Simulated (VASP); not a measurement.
# Mg2NCl (P1) in VASP: single point with PBE+D3(BJ)

Aim: the single point of Mg2NCl with PBE+D3(BJ).

All numbers are computed with VASP 6.6.1; they aren't measurements. Logs are shortened: lines on timing, memory, paths and dates and some standing lists are left out, and cuts for length are marked.

### 1 The cell of the first run

The typed cell holds 16 atoms: a = 7.123 Å, b = 7.123 Å, c = 7.123 Å, α = 55.58°, β = 55.58°, γ = 55.58°.

### 2 Single point, PBE+D3(BJ)

Input file INCAR:

```
  PREC = Accurate
  ENCUT = 520
  EDIFF = 1E-6
  ISMEAR = -1
  SIGMA = 0.05
  LREAL = Auto
  LASPH = T
  NELM = 100
  ALGO = Normal
  ISIF = 2
  LWAVE = F
  LCHARG = F
  GGA = PE
  IVDW = 12
  NBANDS = 46
```

Input file KPOINTS:

```
regular mesh
0
Gamma
  2 2 2
```

Input file POSCAR:

```
Mg2NCl
1.0
   -3.3213330000     -1.9175730000      6.0029770000
    3.3213330000     -1.9175730000      6.0029770000
    0.0000000000      3.8351450000      6.0029770000
Mg N Cl
8 4 4
Direct
    0.2409464800      0.2172812829      0.2235339696
    0.7968577058      0.7726505576      0.7732293483
    0.7313294628      0.7058878705      0.2186277582
    0.3109843200      0.2619377475      0.7721272306
    0.7469341503      0.2147381916      0.7078159803
    0.2836481341      0.7811893321      0.2739149562
    0.2138032517      0.7269104890      0.7229941162
    0.7771841289      0.2886453404      0.2600959841
    0.4921051026      0.4964708196      0.5044832716
    0.0060975728     -0.0069092531      0.4921179105
    0.0285761907      0.4753245294      0.0021815122
    0.5148172836     -0.0208110319     -0.0115789494
   -0.0186025934      0.0150284819      0.0007421832
    0.4946366278      0.5163146709      0.0230689882
    0.4683984969      0.0072583462      0.5367741557
   -0.0306249044      0.5046120020      0.4771409844
```

Potentials or basis: VASP PAW PBE potentials, release 64 (Mg, N, Cl).

On the command line:

```
> cat potpaw_PBE.64/Mg/POTCAR potpaw_PBE.64/N/POTCAR potpaw_PBE.64/Cl/POTCAR > POTCAR
> mpirun -np 1 vasp_std > vasp.out
```

OUTCAR:

```text
PREC = Accurate
   ENCUT = 520
   EDIFF = 1E-6
   ISMEAR = -1
   LREAL = Auto
   LASPH = T
   NELM = 100
   ISIF = 2
   GGA = PE
   IVDW = 12
 IVDW          = 12

 ion  position               nearest neighbor table
   1  0.241  0.217  0.224-  11 2.10  10 2.23  12 2.29  16 2.64  15 2.72   6 2.77  14 2.80   4 2.81
                             8 2.92   5 3.25   7 3.29   3 3.32   3 3.33   7 3.36   5 3.39
   2  0.797  0.773  0.773-  12 2.07  10 2.10  11 2.25   7 2.63   3 2.72   5 2.74  14 2.75  15 2.82
                            16 2.93   8 3.23   4 3.24   6 3.28   6 3.37   4 3.40   8 3.42
   3  0.731  0.706  0.219-  12 2.17   9 2.19  11 2.19  16 2.47   8 2.65   2 2.72   6 2.74  13 2.81
                            15 3.07   7 3.25   5 3.26   1 3.32   1 3.33   5 3.39   7 3.40
   4  0.311  0.262  0.772-   9 2.04  12 2.06  11 2.16  15 2.52   5 2.71   1 2.81   7 2.82  13 2.89
                             2 3.24   8 3.26   6 3.27   6 3.38   8 3.40   2 3.40
   5  0.747  0.215  0.708-  10 2.12   9 2.23  12 2.27  16 2.53  13 2.66   4 2.71   2 2.74   8 2.82
                            14 3.07   7 3.17   1 3.25   3 3.26   3 3.39   1 3.39   7 3.47
   6  0.284  0.781  0.274-  10 2.10  12 2.11   9 2.15  14 2.57   3 2.74   7 2.77   1 2.77  13 2.87
                            16 3.01   4 3.27   2 3.28   8 3.28   2 3.37   8 3.37   4 3.38
   7  0.214  0.727  0.723-  10 2.13  11 2.14   9 2.18   2 2.63  15 2.72   6 2.77  13 2.81   4 2.82
                            14 2.94   5 3.17   3 3.25   1 3.29   1 3.36   3 3.40   5 3.47
   8  0.777  0.289  0.260-  11 2.14   9 2.21  10 2.25  14 2.57   3 2.65  13 2.68   5 2.82  15 2.89
                             1 2.92   2 3.23   4 3.26   6 3.28   6 3.37   4 3.40   2 3.42
   9  0.492  0.496  0.504-   4 2.04   6 2.15   7 2.18   3 2.19   8 2.21   5 2.23
  10  0.006  0.993  0.492-   6 2.10   2 2.10   5 2.12   7 2.13   1 2.23   8 2.25
  11  0.029  0.475  0.002-   1 2.10   8 2.14   7 2.14   4 2.16   3 2.19   2 2.25
  12  0.515  0.979  0.988-   4 2.06   2 2.07   6 2.11   3 2.17   5 2.27   1 2.29
  13  0.981  0.015  0.001-   5 2.66   8 2.68   3 2.81   7 2.81   6 2.87   4 2.89
  14  0.495  0.516  0.023-   6 2.57   8 2.57   2 2.75   1 2.80   7 2.94   5 3.07
  15  0.468  0.007  0.537-   4 2.52   1 2.72   7 2.72   2 2.82   8 2.89   3 3.07
  16  0.969  0.505  0.477-   3 2.47   5 2.53   1 2.64   2 2.93   6 3.01

  LATTYP: Found a trigonal (rhomboedric) cell.
 ALAT       =     7.1234873461
 COS(alpha) =     0.5652199714

  Lattice vectors:

 A1 = (  -3.3213330000,  -1.9175730000,   6.0029770000)
 A2 = (   3.3213330000,  -1.9175730000,   6.0029770000)
 A3 = (   0.0000000000,   3.8351450000,   6.0029770000)

Analysis of symmetry for initial positions (statically):
=====================================================================
 Subroutine PRICEL returns:
 Original cell was already a primitive cell.

 Routine SETGRP: Setting up the symmetry group for a
 trigonal (rhombohedral) supercell.

 Subroutine GETGRP returns: Found  1 space group operations
 (whereof  1 operations were pure point group operations)
 out of a pool of 12 trial point group operations.

The static configuration has the point symmetry C_1 .

[... 139 lines left out ...]
   EFERMI_NEDOS =   21; number of points for ismear=-14 and -15
   IALGO  =     38    algorithm
   IMIX   =      4    mixing-type and parameters
     AMIX     =   0.40;   BMIX     =  1.00
     AMIX_MAG =   1.60;   BMIX_MAG =  1.00
  volume/ion in A,a.u.               =      14.34        96.75
  Fermi-wavevector in a.u.,A,eV,Ry     =   1.069730  2.021496 15.569444  1.144322
  Thomas-Fermi vector in A             =   2.205418
   LORBIT       =      0    0 simple, 1 ext, 2 COOP (PROOUT), +10 PAW based schemes
   GGA     = PE    functional components
   LHFCALC =     F    Hartree Fock is set to
   AEXX    =    0.0000 exact exchange contribution
   IVDW    =    12    specifies the selected vdW correction
   LEPSILON=     F    determine dielectric tensor
   LRPA    =     F    only Hartree local field effects (RPA)
 non-spin polarized calculation
  energy-cutoff  :      520.00
  volume of cell :      229.39
 maximum number of plane-waves:      6232
 NGX is ok and might be reduce to    54
   NGX = 27   NGY = 27   NGZ = 27

 number of electron      63.9999999 magnetization

 Free energy of the ion-electron system (eV)
  ---------------------------------------------------
  ext. energy  EPLUGINS =         0.00000000
  ---------------------------------------------------
  free energy    TOTEN  =       -70.34588057 eV

  energy without entropy =      -70.34588057  energy(sigma->0) =      -70.34588057

 E-fermi :   5.1060     XC(G=0):  -9.8930

 val. band max:        3.9439813744   @ k =   0.0000   0.0000   0.0000
 cond. band min:       6.2096706636   @ k =   0.0000   0.0000   0.0000
 fundamental gap:      2.2656892892
 Fermi energy:         5.1060375884

 k-point     1 :       0.0000    0.0000    0.0000
  band No.  band energies     occupation
      1     -12.4412      2.00000
      2     -11.6443      2.00000
      3     -11.5647      2.00000
      4     -11.5057      2.00000
      5      -8.7698      2.00000
      6      -7.9140      2.00000
[... 365 lines left out ...]
     43      10.4891      0.00000
     44      10.7194      0.00000
 [bands above 44 left out]

------------------------ aborting loop because EDIFF is reached ----------------------------------------

 Edisp (eV)   -4.63873

 E8    (eV) :    -1.8115

  FORCE on cell =-STRESS in cart. coord.  units (eV):
  Direction    XX          YY          ZZ          XY          YZ          ZX
  --------------------------------------------------------------------------------------
  -------------------------------------------------------------------------------------
  Total      -3.33634    -2.88714    -0.26292     0.09290    -0.49269     0.04386
  in kB     -23.30233   -20.16491    -1.83635     0.64882    -3.44113     0.30636
  external pressure =      -15.10 kB  Pullay stress =        0.00 kB

 VOLUME and BASIS-vectors are now :
 -----------------------------------------------------------------------------
  energy-cutoff  :      520.00
  volume of cell :      229.39
      direct lattice vectors                 reciprocal lattice vectors
    -3.321333000 -1.917573000  6.002977000    -0.150541966 -0.086915437  0.055528000
     3.321333000 -1.917573000  6.002977000     0.150541966 -0.086915437  0.055528000
     0.000000000  3.835145000  6.002977000     0.000000000  0.173830874  0.055528014

 POSITION                                       TOTAL-FORCE (eV/Angst)
 -----------------------------------------------------------------------------------
     -0.07860     -0.02140      4.09260        -0.011017      0.037006     -0.385355
     -0.08040     -0.04420     14.06340        -0.087077      0.137869     -0.896920
     -0.08450     -1.91750      9.94000         0.227056     -0.024528      0.365197
     -0.16290      1.86260      8.07430         0.608484      0.490863     -0.312858
     -1.76760      0.87050     10.02190         0.359601      0.188367     -0.110625
      1.65250     -0.99140      8.03650        -0.092664      0.101356     -0.377016
[... 8 lines left out ...]
     -1.53160      1.14650      6.07760        -0.215186     -0.547307     -0.442502
     -1.54363     -0.99657     11.71258        -0.062972      0.229365      0.689059
 -----------------------------------------------------------------------------------
    total drift:                               -0.000407      0.003553     -0.001871

  FREE ENERGIE OF THE ION-ELECTRON SYSTEM (eV)
  ---------------------------------------------------
  free  energy   TOTEN  =       -74.9846082659 eV

  energy  without entropy=      -74.9846082658  energy(sigma->0) =      -74.98460827
```

stdout:

```text
POSCAR found type information on POSCAR MgN Cl
 POSCAR found :  3 types and      16 ions
 scaLAPACK will be used
 LDA part: xc-table for (Slater+PW92), standard interpolation
 POSCAR, INCAR and KPOINTS ok, starting setup
 FFT: planning ... GRIDC
 FFT: planning ... GRID_SOFT
 FFT: planning ... GRID
 WAVECAR not read
 entering main loop
```

It took 2.1 min on 1 thread of Intel Xeon 6975P-C (Granite Rapids), shared host; peak memory 0.41 GiB.

Results:

* Free energy: -74.9846 eV
* Pressure: -1.5 GPa
* Largest force: 1.473 eV/Å
* Band gap on the k mesh: 2.27 eV
* Dispersion energy per atom: -0.290 eV

Forces on the atoms (eV/Å):
```
Mg  -0.011  0.037 -0.385
Mg  -0.087  0.138 -0.897
Mg   0.227 -0.025  0.365
Mg   0.608  0.491 -0.313
Mg   0.360  0.188 -0.111
Mg  -0.093  0.101 -0.377
Mg  -0.826 -0.162  0.275
Mg  -0.668  0.405 -0.040
N   -0.388 -0.790  0.495
N    0.073 -0.019  0.234
N    1.123 -0.403 -0.271
N    0.115  0.203  1.455
Cl   0.062  0.194 -0.153
Cl  -0.217 -0.040 -0.523
Cl  -0.215 -0.547 -0.443
Cl  -0.063  0.229  0.689
```

Caveat: the k points lie up to 0.57 Å⁻¹ apart; forces of over 1 eV/Å act on the atoms, so gaps and moduli don't describe the material at rest.
